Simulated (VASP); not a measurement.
# Ag in VASP: single point with PBEsol+D3(BJ)

Aim: the single point of Ag with PBEsol+D3(BJ).

All numbers are computed with VASP 6.6.1; they aren't measurements. Logs are shortened: lines on timing, memory, paths and dates and some standing lists are left out, and cuts for length are marked.

**1. The cell of the first run**

The cell holds a slab with vacuum, 4 atoms: a = 2.926 Å, b = 2.926 Å, c = 30.552 Å, α = 90.00°, β = 90.00°, γ = 120.00°.

**2. Single point, PBEsol+D3(BJ)**

The input, INCAR:

```
SYSTEM = Ag
ALGO = Normal
DIPOL = 0.5 0.5 0.681
EDIFF = 1E-6
ENCUT = 400
GGA = PS
GGA_COMPAT = .FALSE.
IDIPOL = 3
ISIF = 2
ISMEAR = 1
IVDW = 12
LASPH = .TRUE.
LCHARG = .FALSE.
LDIPOL = .TRUE.
LREAL = .FALSE.
LWAVE = .FALSE.
NBANDS = 30
NELM = 120
NELMDL = -8
PREC = Accurate
SIGMA = 0.1
```

The input, KPOINTS:

```
k-points
0
G
  15 15 1
  0 0 0
```

The input, POSCAR:

```
Ag
1.0
    2.9261087288      0.0000000000      0.0000000000
   -1.4630543644      2.5340844934      0.0000000000
    0.0000000000      0.0000000000     30.5520045017
Ag
4
Direct
    0.0000000000      0.0000000000      0.5674681250
    0.6666666667      0.3333333333      0.6437479224
    0.3333333333      0.6666666667      0.7190180637
    1.0000000000      0.0000000000      0.7940233744
```

Potentials or basis: VASP PAW PBE potentials, release 64 (Ag).

On the command line:

```bash
cat potpaw_PBE.64/Ag/POTCAR > POTCAR
mpirun -np 1 vasp_std > vasp.out
```

OUTCAR:

```text
SYSTEM = Ag
   EDIFF = 1E-6
   ENCUT = 400
   GGA = PS
   ISIF = 2
   ISMEAR = 1
   IVDW = 12
   LASPH = .TRUE.
   LREAL = .FALSE.
   NELM = 120
   NELMDL = -8
   PREC = Accurate
 IVDW          = 12

 ion  position               nearest neighbor table
   1  0.000  0.000  0.567-   2 2.88   2 2.88   2 2.88
   2  0.667  0.333  0.644-   3 2.85   3 2.85   3 2.85   1 2.88   1 2.88   1 2.88
   3  0.333  0.667  0.719-   4 2.85   4 2.85   4 2.85   2 2.85   2 2.85   2 2.85
   4  0.000  0.000  0.794-   3 2.85   3 2.85   3 2.85

  LATTYP: Found a hexagonal cell.
 ALAT       =     2.9261087288
 C/A-ratio  =    10.4411719910

  Lattice vectors:

 A1 = (   2.9261087288,   0.0000000000,   0.0000000000)
 A2 = (  -1.4630543644,   2.5340844934,   0.0000000000)
 A3 = (   0.0000000000,   0.0000000000,  30.5520045017)

Analysis of symmetry for initial positions (statically):
=====================================================================
 Subroutine PRICEL returns:
 Original cell was already a primitive cell.

 Routine SETGRP: Setting up the symmetry group for a
 hexagonal supercell.

 Subroutine GETGRP returns: Found  6 space group operations
 (whereof  6 operations were pure point group operations)
 out of a pool of 24 trial point group operations.

The static configuration has the point symmetry C_3v.

Analysis of symmetry for dynamics (positions and initial velocities):
=====================================================================
 Subroutine PRICEL returns:
 Original cell was already a primitive cell.

 Routine SETGRP: Setting up the symmetry group for a
 hexagonal supercell.

 Subroutine GETGRP returns: Found  6 space group operations
 (whereof  6 operations were pure point group operations)
 out of a pool of 24 trial point group operations.

The dynamic configuration has the point symmetry C_3v.

 Subroutine INISYM returns: Found  6 space group operations
 (whereof  6 operations are pure point group operations),
 and found     1 'primitive' translations

----------------------------------------------------------------------------------------

                                     Primitive cell

  volume of cell :     226.5433

  direct lattice vectors                    reciprocal lattice vectors
     2.926108729  0.000000000  0.000000000     0.341750800  0.197309917  0.000000000
    -1.463054364  2.534084493  0.000000000     0.000000000  0.394619833  0.000000000
[... 97 lines left out ...]
   POTIM  = 0.5000    time-step for ionic-motion
   TEBEG  =    0.0;   TEEND  =   0.0 temperature during run
   PSTRESS=    0.0 pullay stress
   NELECT =      44.0000    total number of electrons
   NUPDOWN=      -1.0000    fix difference up-down
   EMIN   =  10.00;   EMAX   =-10.00  energy-range for DOS
   EFERMI =   0.00;   METHOD = LEGACY
   ISMEAR =     1;   SIGMA  =   0.10  broadening in eV -4-tet -1-fermi 0-gaus
   EFERMI_NEDOS =   21; number of points for ismear=-14 and -15
   IALGO  =     38    algorithm
   IMIX   =      4    mixing-type and parameters
     AMIX     =   0.40;   BMIX     =  1.00
     AMIX_MAG =   1.60;   BMIX_MAG =  1.00
  volume/ion in A,a.u.               =      56.64       382.20
  Fermi-wavevector in a.u.,A,eV,Ry     =   0.948073  1.791599 12.229504  0.898843
  Thomas-Fermi vector in A             =   2.076227
   LORBIT       =      0    0 simple, 1 ext, 2 COOP (PROOUT), +10 PAW based schemes
   GGA     = PS    functional components
   LHFCALC =     F    Hartree Fock is set to
   AEXX    =    0.0000 exact exchange contribution
   IVDW    =    12    specifies the selected vdW correction
   LEPSILON=     F    determine dielectric tensor
   LRPA    =     F    only Hartree local field effects (RPA)
 non-spin polarized calculation
 Methfessel and Paxton  Order N= 1 SIGMA  =   0.10
  energy-cutoff  :      400.00
  volume of cell :      226.54
 maximum number of plane-waves:      4155
 NGX is ok and might be reduce to    20

 dipolmoment           0.000000      0.000000      0.005774 electrons x Angstroem

 number of electron      44.0000003 magnetization

 dipolmoment           0.000000      0.000000     -0.000816 electrons x Angstroem

 Free energy of the ion-electron system (eV)
  ---------------------------------------------------
  ext. energy  EPLUGINS =         0.00000000
  ---------------------------------------------------
  free energy    TOTEN  =       -12.25190795 eV

  energy without entropy =      -12.25094323  energy(sigma->0) =      -12.25158638

 E-fermi :  -0.5799     XC(G=0):  -4.3042

 val. band max:       -0.5884046085   @ k =   0.2000   0.2000   0.0000
 cond. band min:      -0.5499420154   @ k =   0.2667   0.1333   0.0000
 fundamental gap:      0.0384625931
 Fermi energy:        -0.5799196969

 k-point     1 :       0.0000    0.0000    0.0000
  band No.  band energies     occupation
      1      -8.1435      2.00000
      2      -7.1718      2.00000
      3      -6.8458      2.00000
      4      -6.6393      2.00000
      5      -5.4872      2.00000
      6      -5.4872      2.00000
[... 781 lines left out ...]
     29       6.5166      0.00000
     30       7.2292      0.00000

 [... further k-points ...]

------------------------ aborting loop because EDIFF is reached ----------------------------------------

 vacuum level on the upper side and lower side of the slab       (xc-potential included)        -0.017         0.003

 Edisp (eV)   -1.55309

 E8    (eV) :    -1.0562

  FORCE on cell =-STRESS in cart. coord.  units (eV):
  Direction    XX          YY          ZZ          XY          YZ          ZX
  --------------------------------------------------------------------------------------
  -------------------------------------------------------------------------------------
  Total      -4.71502    -4.71502    -1.73291     0.00000     0.00000     0.00000
  in kB     -33.34593   -33.34593   -12.25563     0.00000     0.00000     0.00000
  external pressure =      -26.32 kB  Pullay stress =        0.00 kB

 VOLUME and BASIS-vectors are now :
 -----------------------------------------------------------------------------
  energy-cutoff  :      400.00
  volume of cell :      226.54
      direct lattice vectors                 reciprocal lattice vectors
     2.926108729  0.000000000  0.000000000     0.341750800  0.197309917  0.000000000
    -1.463054364  2.534084493  0.000000000     0.000000000  0.394619833  0.000000000
     0.000000000  0.000000000 30.552004502     0.000000000  0.000000000  0.032731077

 POSITION                                       TOTAL-FORCE (eV/Angst)
 -----------------------------------------------------------------------------------
      0.00000      0.00000     17.33729        -0.000000      0.000000      0.297964
      1.46305      0.84469     19.66779         0.000000     -0.000000     -0.102490
     -0.00000      1.68939     21.96744        -0.000000      0.000000     -0.021327
      0.00000      0.00000     24.25901        -0.000000      0.000000     -0.174148
 -----------------------------------------------------------------------------------
    total drift:                                0.000000      0.000000     -0.000778

  FREE ENERGIE OF THE ION-ELECTRON SYSTEM (eV)
  ---------------------------------------------------
  free  energy   TOTEN  =       -13.8049972492 eV

  energy  without entropy=      -13.8040325261  energy(sigma->0) =      -13.80467567

 vacuum level on the upper side and lower side of the slab         3.858         3.879
```

Wall time 3.1 min (1 thread of Intel Xeon (Emerald Rapids), shared host); peak memory 0.31 GiB.

What came out:

```yaml
Free_energy: -13.8050 eV
Largest_force: 0.298 eV/Å
Band_gap_on_the_k_mesh: zero (bands 22 and 23 overlap by 6.23 eV)
Dispersion_energy_per_atom: -0.388 eV
```

Forces in eV/Å, atoms in the order of the input:
```
Ag   0.000  0.000  0.298
Ag   0.000  0.000 -0.102
Ag   0.000  0.000 -0.021
Ag   0.000  0.000 -0.174
```

Caveat: the PAW data sets were made with another functional, which shifts forces and pressure a little.

The gap in the log of VASP goes by the Fermi energy; the results here count the filled bands.